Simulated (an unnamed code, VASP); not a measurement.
## CdSb2O2: VASP beside the unnamed code

The input INCAR:

```
SYSTEM = CdSb2O2
PREC     = Accurate       ! precision mode
ENCUT    = 600            ! plane-wave cutoff, eV
EDIFF    = 1E-7           ! SCF threshold, eV
ISMEAR   = 0              ! smearing method
SIGMA    = 0.1            ! smearing width, eV
LREAL    = .FALSE.        ! projectors in reciprocal space
LASPH    = .TRUE.         ! aspherical terms in the spheres
NELM     = 80             ! most SCF steps
ALGO     = Normal         ! electronic algorithm
ISIF     = 3              ! what is computed and relaxed
LWAVE    = .FALSE.        ! write WAVECAR
LCHARG   = .FALSE.        ! write CHGCAR
GGA      = PE             ! functional
IBRION   = 2              ! ionic algorithm
NSW      = 90             ! ionic steps
EDIFFG   = -0.04          ! ionic threshold
```

Contents of KPOINTS:

```
Automatic mesh
0
G
  6 6 6
  0 0 0
```

File POSCAR:

```
CdSb2O2
1.0
    2.5758224500      1.4871517800      5.2079214400
   -2.5758224500      1.4871517800      5.2079214400
    0.0000000000     -2.9743035700      5.2079214400
Cd Sb O
1 2 2
Direct
    0.0000000000      0.0000000000      0.0000000000
    0.3281047600      0.3281047600      0.3281047600
    0.6718952400      0.6718952400      0.6718952400
    0.4376037100      0.4376037100      0.4376037100
    0.5623962900      0.5623962900      0.5623962900
```

Input for the unnamed code:

```yaml
crystal:
  lattice:
    - [2.57582245, 1.48715178, 5.20792144]
    - [-2.57582245, 1.48715178, 5.20792144]
    - [0.0, -2.97430357, 5.20792144]
  atoms:
    - { symbol: Cd, position: [0.0, 0.0, 0.0] }
    - { symbol: Sb, position: [0.32810476, 0.32810476, 0.32810476] }
    - { symbol: Sb, position: [0.67189524, 0.67189524, 0.67189524] }
    - { symbol: O, position: [0.43760371, 0.43760371, 0.43760371] }
    - { symbol: O, position: [0.56239629, 0.56239629, 0.56239629] }
basis:
  ecutwfc: 420
kpoints:
  mp_grid: { grid: [6, 6, 6] }
hamiltonian:
  xc: pbe
scf:
  occupations: { method: gaussian, width: 0.1 }
  lower_state_search: "off"
output:
  forces: true
  stress: true
  eigenvalues: true
relax:
  adjacent_minimum: "off"
  f_tol: 0.04
  max_steps: 70
  cell: { stress_tol: 0.4 }
```

Alike in both runs: task relaxation of cell and atoms; functional PBE; k mesh 6 × 6 × 6; occupations gaussian, width 0.1 eV; no spin polarisation.

|  | VASP | unnamed code |
| --- | --- | --- |
| version | VASP 6.6.1 | unnamed code |
| potentials or method | VASP PAW PBE potentials, release 64 (Cd, Sb, O), cutoff 600 eV | scalar-relativistic, plane waves, PAW |
| valence electrons in the cell | 34 | 62 |

```tsv
	VASP	unnamed code	unnamed code less VASP
gap on the k mesh at the Fermi level, each at its own relaxed structure (eV)	none	none	-
relaxed volume (Å³/atom)	37.36	42.01	+4.652
relaxed cell length with the largest relative difference (Å)	7.581	8.316	+0.7346
```

A gap of «none» marks a metal or a gap that the smearing closes. One of these differences is far larger than is usual between the two programs; its cause wasn't traced. VASP's potentials hold 34 valence electrons a cell and the unnamed code's 62, so a difference there can come from the potentials and not from the codes.

Spin-orbit coupling is off throughout. Noted on VASP's run: the volume moved by over 15 %.

Run times:

|  | VASP | unnamed code |
| --- | --- | --- |
| wall time | not given | 233 s |
| run on | 1 core | 1 thread |
| processor | Intel Xeon Platinum 8259CL (Skylake/Cascade Lake) | Arm Neoverse V1 |
| launch command | `mpirun -np 1 vasp_std > vasp.out` | `dft run input.yaml --threads 1 --pin off --max-ram 2560MiB --backend cpu --events-out ev --progress --plain --runs-dir out` |

Each run was timed once on a host shared with other jobs, which can slow it. The unnamed code's time covers its whole relaxation, of 21 steps. The unnamed code was a development build. These times show the scale of the cost.
